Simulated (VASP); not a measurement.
Wanted: the native input for a VASP 6.6.1 run.

```yaml
Task: single point
Functional: LDA
Potentials_or_basis: VASP PAW LDA potentials, release 64 (Re, S)
Cutoff: 520 eV
k_mesh: 4 × 4 × 1
Occupations: gaussian, width 0.01 eV
Spin: no spin polarisation
Dipole_correction: no
Further_INCAR_settings: LREAL = Auto; ALGO = Normal; EDIFF = 1e-07; NBANDS = 94
```

The structure of ReS2 lies in POSCAR:

```
ReS2
1.0
    6.2972549174     -0.0070654847      0.0000000000
    3.0861432415      5.6045564456      0.0000000000
    0.0000000000      0.0000000000     23.0000000000
Re S
8 16
Direct
    0.0931258085      0.2620673088      0.3667303895
    0.2158450355      0.6363734836      0.3713807741
    0.6664648177      0.2350117718      0.3684430677
    0.6425034337      0.6637375130      0.3696195954
    0.9816343172      1.0007703769      0.6286193020
    1.1043535716      1.3750766502      0.6332695802
    1.5549759101      0.9734065276      0.6303803826
    1.5310145159      1.4021323058      0.6315568890
    0.8383393928      0.8533405160      0.3180476986
    0.2994266546      0.8847708162      0.3108254398
    0.0093764567      1.0135442823      0.4271483704
   -0.0297977459      0.5547932749      0.4368316879
    0.4707098172      1.0454922505      0.4198707105
    0.7992521269      0.3910940999      0.2936720979
    0.5093786907      0.5084636040      0.4445135562
    0.3387286229      0.3438765739      0.3013832290
    1.7267695304      1.5916516936      0.5801292136
    1.1881028421      1.6235997399      0.5728516284
    0.8980523840      1.7523730022      0.6891746140
    0.8587507254      1.2932677528      0.6986167602
    1.3591398768      1.7838034444      0.6819522561
    1.6881006901      1.1286803535      0.5554865091
    1.3982271499      1.2460499046      0.7063279217
    1.2272768217      1.0823507747      0.5631683258
```

The input as run:

INCAR

```
ALGO = Normal
EDIFF = 1E-7
ENCUT = 520
ISIF = 2
ISMEAR = 0
LASPH = T
LCHARG = F
LREAL = Auto
LWAVE = F
NBANDS = 94
NELM = 60
PREC = Accurate
SIGMA = 0.01
```

KPOINTS

```
k-points
0
Gamma
  4 4 1
```

Potentials or basis: VASP PAW LDA potentials, release 64 (Re, S).

Command:

```sh
$ cat potpaw_LDA.64/Re/POTCAR potpaw_LDA.64/S/POTCAR > POTCAR
$ mpirun -np 1 vasp_std > vasp.out
```

Results of the run:

```yaml
Largest_force: 0.168 eV/Å
Band_gap_on_the_k_mesh: 1.36 eV
```

Caveat: spin-orbit coupling is left out, which moves the levels of the heavy elements.

Wall time 49 min on 1 thread of AMD EPYC 9R45 96-Core Processor (Zen 5), with other jobs on the host, peak memory 0.81 GiB.
